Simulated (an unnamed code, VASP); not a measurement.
**Li: VASP beside the unnamed code**

Contents of INCAR:

```
SYSTEM = Li
PREC     = Accurate       ! precision mode
ENCUT    = 520            ! plane-wave cutoff, eV
EDIFF    = 1E-7           ! SCF threshold, eV
ISMEAR   = -1             ! smearing method
SIGMA    = 0.05           ! smearing width, eV
LREAL    = .False.        ! projectors in reciprocal space
LASPH    = .True.         ! aspherical terms in the spheres
NELM     = 60             ! most SCF steps
ALGO     = Normal         ! electronic algorithm
ISIF     = 2              ! what is computed and relaxed
LWAVE    = .False.        ! write WAVECAR
LCHARG   = .True.         ! write CHGCAR
GGA      = PE             ! functional
LELF     = .True.         ! ELF
LVHAR    = .True.       
NBANDS   = 12             ! bands
```

The input KPOINTS:

```
regular mesh
0
Gamma
  12 12 12
  0 0 0
```

POSCAR

```
Li
1.0
    1.4232467508      0.7580990107      7.5516148006
   -1.6777511806      0.8046139797      7.5981297696
   -0.0869690701     -1.9041864905      7.6151554299
Li
3
Direct
    0.0000000000      0.0000000000      0.0000000000
    0.2220000000      0.2220000000      0.2220000000
    0.7780000000      0.7780000000      0.7780000000
```

Input for the unnamed code:

```yaml
crystal:
  lattice:
    - [1.4232467508, 0.7580990107, 7.5516148006]
    - [-1.6777511806, 0.8046139797, 7.5981297696]
    - [-0.0869690701, -1.9041864905, 7.6151554299]
  atoms:
    - { symbol: Li, position: [0.0, 0.0, 0.0] }
    - { symbol: Li, position: [0.222, 0.222, 0.222] }
    - { symbol: Li, position: [0.778, 0.778, 0.778] }
kpoints:
  mp_grid: { grid: [12, 12, 12] }
  band_path:
    path:
      - [0.0, 0.0, 0.0]
      - [0.0, 0.0, -0.5]
      - [0.5, 0.5, 0.5]
      - [0.0, 0.0, 0.0]
      - [0.0, -0.5, 0.0]
      - [0.5, 0.0, 0.0]
      - [0.0, 0.0, 0.0]
      - [0.5, 0.0, 0.5]
      - [0.0, -0.5, -0.5]
    npoints: 5
scf:
  occupations: { method: fermi_dirac, width: 0.05 }
hamiltonian:
  xc: pbe
  pseudopotentials: { kind: all_electron, lapw: { basis_error: 0.001 } }
output:
  forces: true
  stress: true
  eigenvalues: true
```

Change from the starting cell: equal xy, yz and zx shear strains of -3 %.

Alike in both runs: task single point; functional PBE; k mesh 12 × 12 × 12; occupations fermi-dirac, width 0.05 eV; no spin polarisation.

|  | VASP | unnamed code |
| --- | --- | --- |
| version | VASP 6.6.1 | unnamed code |
| potentials or method | VASP PAW PBE potentials, release 64 (Li_sv), cutoff 520 eV | all-electron LAPW, scalar-relativistic |

```tsv
	VASP	unnamed code	unnamed code less VASP
rms of the force components (eV/Å)	0.008	0.008	-0.0001
```

Atom by atom the forces differ by 0.000 eV/Å (rms over components). The unnamed code ran all-electron here, and VASP with PAW potentials.

Noted on VASP's run: the cutoff is under 1.25 times that of the potentials, so the pressure is a little rough.

Run times:

|  | VASP | unnamed code |
| --- | --- | --- |
| wall time | not given | 18 s |
| run on | 1 core | 1 thread |
| processor | virtual AMD Turin | Intel Xeon 6975P-C (Granite Rapids) |
| launch command | `mpirun -np 1 vasp_std > vasp.out` | `dft run input.yaml --threads 1 --pin off --max-ram 6144MiB --backend cpu --events-out ev --progress --plain --runs-dir out` |

Each run was timed once on a host shared with other jobs, which can slow it. A run may also have computed things that aren't shown. The unnamed code was a development build.
